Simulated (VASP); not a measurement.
# GaN (m.b) in VASP: single point with PBEsol+D3(BJ)

Aim: the single point of GaN (m.b) with PBEsol+D3(BJ).

Everything below comes from runs of VASP 6.6.1. Logs are shortened: lines on timing, memory, paths and dates and some standing lists are left out, and cuts for length are marked.

**1. The cell of the first run**

The cell holds a slab with vacuum, 2 atoms: a = 3.151 Å, b = 3.151 Å, c = 21.340 Å, α = 90.00°, β = 90.00°, γ = 120.00°.

**2. Single point, PBEsol+D3(BJ)**

Input file INCAR:

```
PREC = Accurate
ENCUT = 520
EDIFF = 1E-6
ISMEAR = 0
SIGMA = 0.04
LREAL = False
LASPH = True
NELM = 120
ALGO = Normal
ISIF = 2
LWAVE = False
LCHARG = False
LDIPOL = True
IDIPOL = 3
DIPOL = 0.5 0.5 0.641
GGA = PS
IVDW = 12
NBANDS = 16
GGA_COMPAT = False
NELMDL = -8
```

Input file KPOINTS:

```
Automatic mesh
0
Gamma
  12 12 1
```

Input file POSCAR:

```
GaN
1.0
    3.1512732020      0.0000000000      0.0000000000
   -1.5756366010      2.7290826472      0.0000000000
    0.0000000000      0.0000000000     21.3400000000
Ga N
1 1
Direct
    0.3333333333      0.6666666667      0.6404832523
    0.0000000000      0.0000000000      0.6419198598
```

Potentials or basis: VASP PAW PBE potentials, release 64 (Ga_d, N).

Launch:

```sh
> cat potpaw_PBE.64/Ga_d/POTCAR potpaw_PBE.64/N/POTCAR > POTCAR
> mpirun -np 1 vasp_std > vasp.out
```

OUTCAR:

```text
PREC = Accurate
   ENCUT = 520
   EDIFF = 1E-6
   ISMEAR = 0
   LREAL = False
   LASPH = True
   NELM = 120
   ISIF = 2
   GGA = PS
   IVDW = 12
   NELMDL = -8
 IVDW          = 12

 ion  position               nearest neighbor table
   1  0.333  0.667  0.640-   2 1.82   2 1.82   2 1.82
   2  0.000  0.000  0.642-   1 1.82   1 1.82   1 1.82

  LATTYP: Found a hexagonal cell.
 ALAT       =     3.1512732020
 C/A-ratio  =     6.7718660465

  Lattice vectors:

 A1 = (   3.1512732020,   0.0000000000,   0.0000000000)
 A2 = (  -1.5756366010,   2.7290826472,   0.0000000000)
 A3 = (   0.0000000000,   0.0000000000,  21.3400000000)

Analysis of symmetry for initial positions (statically):
=====================================================================
 Subroutine PRICEL returns:
 Original cell was already a primitive cell.

 Routine SETGRP: Setting up the symmetry group for a
 hexagonal supercell.

 Subroutine GETGRP returns: Found  6 space group operations
 (whereof  6 operations were pure point group operations)
 out of a pool of 24 trial point group operations.

The static configuration has the point symmetry C_3v.

Analysis of symmetry for dynamics (positions and initial velocities):
=====================================================================
 Subroutine PRICEL returns:
 Original cell was already a primitive cell.

 Routine SETGRP: Setting up the symmetry group for a
 hexagonal supercell.

 Subroutine GETGRP returns: Found  6 space group operations
 (whereof  6 operations were pure point group operations)
 out of a pool of 24 trial point group operations.

The dynamic configuration has the point symmetry C_3v.

 Subroutine INISYM returns: Found  6 space group operations
 (whereof  6 operations are pure point group operations),
 and found     1 'primitive' translations

----------------------------------------------------------------------------------------

                                     Primitive cell

  volume of cell :     183.5258

  direct lattice vectors                    reciprocal lattice vectors
     3.151273202  0.000000000  0.000000000     0.317332055  0.183211747  0.000000000
    -1.575636601  2.729082647  0.000000000     0.000000000  0.366423494  0.000000000
     0.000000000  0.000000000 21.340000000     0.000000000  0.000000000  0.046860356

  length of vectors
     3.151273202  3.151273202 21.340000000     0.366423494  0.366423494  0.046860356

  position of ions in fractional coordinates (direct lattice)
     0.333333333  0.666666667  0.640483252
     0.000000000  0.000000000  0.641919860

  ion indices of the primitive-cell ions
   primitive index   ion index
                 1           1
                 2           2

----------------------------------------------------------------------------------------

 KPOINTS: Automatic mesh

Automatic generation of k-mesh.
 Grid dimensions read from file:
 generate k-points for:   12   12    1

 Generating k-lattice:

  Cartesian coordinates                     Fractional coordinates (reciprocal lattice)
     0.026444338  0.015267646  0.000000000     0.083333333 -0.000000000  0.000000000
     0.000000000  0.030535291  0.000000000     0.000000000  0.083333333  0.000000000
     0.000000000  0.000000000  0.046860356     0.000000000  0.000000000  1.000000000

  Length of vectors
     0.030535291  0.030535291  0.046860356

  Shift w.r.t. Gamma in fractional coordinates (k-lattice)
     0.000000000  0.000000000  0.000000000

 Subroutine IBZKPT returns following result:
 ===========================================

 Found     19 irreducible k-points:

 Following reciprocal coordinates:
            Coordinates               Weight
  0.000000  0.000000  0.000000      1.000000
  0.083333  0.000000  0.000000      6.000000
  0.166667  0.000000  0.000000      6.000000
  0.250000  0.000000  0.000000      6.000000
  0.333333  0.000000  0.000000      6.000000
  0.416667  0.000000  0.000000      6.000000
[... 11 lines left out ...]
  0.333333  0.250000  0.000000     12.000000
  0.333333  0.333333  0.000000      2.000000
   k-points           NKPTS =     19   k-points in BZ     NKDIM =     19   number of bands    NBANDS=     16
   number of dos      NEDOS =    301   number of ions     NIONS =      2
   total plane-waves  NPLWV =  92160
   dimension x,y,z NGX =    24 NGY =   24 NGZ =  160
   dimension x,y,z NGXF=    48 NGYF=   48 NGZF=  320
   ions per type =               1   1
   NGX,Y,Z   is equivalent  to a cutoff of  12.66, 12.66, 12.46 a.u.
   NGXF,Y,Z  is equivalent  to a cutoff of  25.32, 25.32, 24.93 a.u.
 SYSTEM =  unknown system
   PREC   = accura    normal or accurate (medium, high low for compatibility)
   ISTART =      0    job   : 0-new  1-cont  2-samecut
   ICHARG =      2    charge: 1-file 2-atom 10-const
   ISPIN  =      1    spin polarized calculation?
   LNONCOLLINEAR =      F non collinear calculations
   LSORBIT =      F    spin-orbit coupling
   LASPH  =      T    aspherical Exc in radial PAW
   ENCUT  =  520.0 eV  38.22 Ry    6.18 a.u.   5.86  5.86 39.68*2*pi/ulx,y,z
   NELM   =    120;   NELMIN=  2; NELMDL= -8     # of ELM steps
   EDIFF  = 0.1E-05   stopping-criterion for ELM
   LREAL  =      F    real-space projection
   EDIFFG = 0.1E-04   stopping-criterion for IOM
   NSW    =      0    number of steps for IOM
   IBRION =     -1    ionic relax: 0-MD 1-quasi-New 2-CG
   NFREE  =      0    steps in history (QN), initial steepest desc. (CG)
   ISIF   =      2    stress and relaxation
   ISYM   =      2    0-nonsym 1-usesym 2-fastsym
   POTIM  = 0.5000    time-step for ionic-motion
   TEBEG  =    0.0;   TEEND  =   0.0 temperature during run
   PSTRESS=    0.0 pullay stress
   NELECT =      18.0000    total number of electrons
   NUPDOWN=      -1.0000    fix difference up-down
   EMIN   =  10.00;   EMAX   =-10.00  energy-range for DOS
   EFERMI =   0.00;   METHOD = LEGACY
   ISMEAR =     0;   SIGMA  =   0.04  broadening in eV -4-tet -1-fermi 0-gaus
   EFERMI_NEDOS =   21; number of points for ismear=-14 and -15
   IALGO  =     38    algorithm
   IMIX   =      4    mixing-type and parameters
     AMIX     =   0.40;   BMIX     =  1.00
     AMIX_MAG =   1.60;   BMIX_MAG =  1.00
  volume/ion in A,a.u.               =      91.76       619.25
  Fermi-wavevector in a.u.,A,eV,Ry     =   0.754976  1.426698  7.755173  0.569989
  Thomas-Fermi vector in A             =   1.852766
   LORBIT       =      0    0 simple, 1 ext, 2 COOP (PROOUT), +10 PAW based schemes
   GGA     = PS    functional components
   LHFCALC =     F    Hartree Fock is set to
   AEXX    =    0.0000 exact exchange contribution
   IVDW    =    12    specifies the selected vdW correction
   LEPSILON=     F    determine dielectric tensor
   LRPA    =     F    only Hartree local field effects (RPA)
 non-spin polarized calculation
 Gauss-broadening in eV      SIGMA  =   0.04
  energy-cutoff  :      520.00
  volume of cell :      183.53
 maximum number of plane-waves:      4986
 NGX is ok and might be reduce to    24
   NGX = 11   NGY = 11   NGZ = 79

 dipolmoment           0.000000      0.000000     -0.000000 electrons x Angstroem

 number of electron      18.0000007 magnetization

 dipolmoment           0.000000      0.000000      0.008944 electrons x Angstroem

 Free energy of the ion-electron system (eV)
  ---------------------------------------------------
  ext. energy  EPLUGINS =         0.00000000
  ---------------------------------------------------
  free energy    TOTEN  =       -12.24418815 eV

  energy without entropy =      -12.24418815  energy(sigma->0) =      -12.24418815

 E-fermi :  -3.9025     XC(G=0):  -2.0957

 val. band max:       -4.1157084295   @ k =   0.3333   0.3333   0.0000
 cond. band min:      -1.6135285071   @ k =   0.0000   0.0000   0.0000
 fundamental gap:      2.5021799225
 Fermi energy:        -3.9025109790

 k-point     1 :       0.0000    0.0000    0.0000
  band No.  band energies     occupation
      1     -19.5975      2.00000
      2     -17.4026      2.00000
      3     -17.4026      2.00000
      4     -17.0679      2.00000
      5     -17.0679      2.00000
      6     -16.4230      2.00000
[... 8 lines left out ...]
     15       3.0429      0.00000
     16       3.4081      0.00000

 k-point     2 :       0.0833    0.0000    0.0000
  band No.  band energies     occupation
      1     -19.5366      2.00000
      2     -17.4044      2.00000
      3     -17.3795      2.00000
      4     -17.0785      2.00000
      5     -17.0694      2.00000
      6     -16.3891      2.00000
[... 8 lines left out ...]
     15       3.2070      0.00000
     16       3.4810      0.00000

 k-point     3 :       0.1667    0.0000    0.0000
  band No.  band energies     occupation
      1     -19.3737      2.00000
      2     -17.4013      2.00000
      3     -17.3152      2.00000
      4     -17.1068      2.00000
      5     -17.0734      2.00000
      6     -16.2811      2.00000
[... 8 lines left out ...]
     15       3.6575      0.00000
     16       3.6936      0.00000

 k-point     4 :       0.2500    0.0000    0.0000
  band No.  band energies     occupation
      1     -19.1652      2.00000
      2     -17.3761      2.00000
      3     -17.2248      2.00000
      4     -17.1445      2.00000
      5     -17.0787      2.00000
      6     -16.0792      2.00000
[... 8 lines left out ...]
     15       4.0582      0.00000
     16       4.2181      0.00000
[... 229 lines left out ...]
 k-point    17 :       0.2500    0.2500    0.0000
  band No.  band energies     occupation
      1     -18.8130      2.00000
      2     -17.3345      2.00000
      3     -17.1938      2.00000
      4     -17.1142      2.00000
      5     -17.0516      2.00000
      6     -15.2115      2.00000
[... 8 lines left out ...]
     15       5.6833      0.00000
     16       5.8188      0.00000

 k-point    18 :       0.3333    0.2500    0.0000
  band No.  band energies     occupation
      1     -18.7596      2.00000
      2     -17.3172      2.00000
      3     -17.1983      2.00000
      4     -17.1241      2.00000
      5     -17.0390      2.00000
      6     -14.9261      2.00000
[... 8 lines left out ...]
     15       6.5966      0.00000
     16       6.7069      0.00000

 k-point    19 :       0.3333    0.3333    0.0000
  band No.  band energies     occupation
      1     -18.7372      2.00000
      2     -17.3178      2.00000
      3     -17.1953      2.00000
      4     -17.1325      2.00000
      5     -17.0393      2.00000
      6     -14.8063      2.00000
[... 8 lines left out ...]
     15       7.4213      0.00000
     16       7.7556      0.00000

------------------------ aborting loop because EDIFF is reached ----------------------------------------

 vacuum level on the upper side and lower side of the slab       (xc-potential included)        -0.096        -0.278

 Edisp (eV)   -0.13361

 E8    (eV) :    -0.0872

  FORCE on cell =-STRESS in cart. coord.  units (eV):
  Direction    XX          YY          ZZ          XY          YZ          ZX
  --------------------------------------------------------------------------------------
  -------------------------------------------------------------------------------------
  Total       0.89272     0.89272    -0.01861    -0.00000     0.00000     0.00000
  in kB       7.79343     7.79343    -0.16243    -0.00000     0.00000     0.00000
  external pressure =        5.14 kB  Pullay stress =        0.00 kB

 VOLUME and BASIS-vectors are now :
 -----------------------------------------------------------------------------
  energy-cutoff  :      520.00
  volume of cell :      183.53
      direct lattice vectors                 reciprocal lattice vectors
     3.151273202  0.000000000  0.000000000     0.317332055  0.183211747  0.000000000
    -1.575636601  2.729082647  0.000000000     0.000000000  0.366423494  0.000000000
     0.000000000  0.000000000 21.340000000     0.000000000  0.000000000  0.046860356

 POSITION                                       TOTAL-FORCE (eV/Angst)
 -----------------------------------------------------------------------------------
     -0.00000      1.81939     13.66791        -0.000000     -0.000000      0.110397
      0.00000      0.00000     13.69857         0.000000      0.000000     -0.110397
 -----------------------------------------------------------------------------------
    total drift:                               -0.000004      0.000004     -0.000282

  FREE ENERGIE OF THE ION-ELECTRON SYSTEM (eV)
  ---------------------------------------------------
  free  energy   TOTEN  =       -12.3777977425 eV

  energy  without entropy=      -12.3777977425  energy(sigma->0) =      -12.37779774

 vacuum level on the upper side and lower side of the slab         1.183         0.996
```

Wall time 5 min (1 thread of Intel Xeon 8259CL, shared host); peak memory 0.32 GiB.

Results:

```
Free energy                : -12.3778 eV
Largest force              : 0.110 eV/Å
Band gap on the k mesh     : 2.50 eV, indirect (least direct gap 2.67 eV)
Dispersion energy per atom : -0.067 eV
```

Forces in eV/Å, atoms in the order of the input:
```
Ga   0.000  0.000  0.110
N    0.000  0.000 -0.110
```

Levels at points of the mesh, in eV from the valence-band top:
| k point | band 5 | band 6 | band 7 | band 8 | band 9 | band 10 | band 11 | band 12 | band 13 | band 14 |
| --- | --- | --- | --- | --- | --- | --- | --- | --- | --- | --- |
| (0.00, 0.00, 0.00) | -12.95 | -12.31 | -2.78 | -0.17 | -0.17 | 2.50 | 4.92 | 5.27 | 5.72 | 6.11 |
| (0.50, 0.00, 0.00) | -12.92 | -11.11 | -6.26 | -2.12 | -0.37 | 4.83 | 5.59 | 8.53 | 9.51 | 9.85 |

Caveat: the PAW data sets were made with another functional, which shifts forces and pressure a little.
